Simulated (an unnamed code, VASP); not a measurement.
# Ba in VASP and in the unnamed code

```xyz
2
Lattice="4.7430 0.0000 0.0000 -2.3715 4.1076 0.0000 0.0000 0.0000 7.7812" Properties=species:S:1:pos:R:3 pbc="T T T"
Ba    0.0000    2.7384    1.9453
Ba    2.3715    1.3692    5.8359
```

Alike in both runs: task single point; functional revPBE; k mesh 9 × 9 × 5; occupations fermi-dirac, width 0.1 eV; no spin polarisation.

|  | VASP | unnamed code |
| --- | --- | --- |
| version | VASP 6.6.1 | unnamed code |
| potentials or method | VASP PAW PBE potentials, release 64 (Ba_sv) | plane waves (420 eV) with PAW, scalar-relativistic |
| plane-wave cutoff (eV) | 520 | 420 |
| valence electrons in the cell | 20 | 20 |

```tsv
	VASP	unnamed code	unnamed code less VASP
pressure (GPa)	-0.7	-0.7	-0.02
```

VASP's potentials were made for PBE, not for revPBE. With one functional, cell and mesh, what is left measures potentials, basis and numerics.

Neither program's run includes spin-orbit coupling.
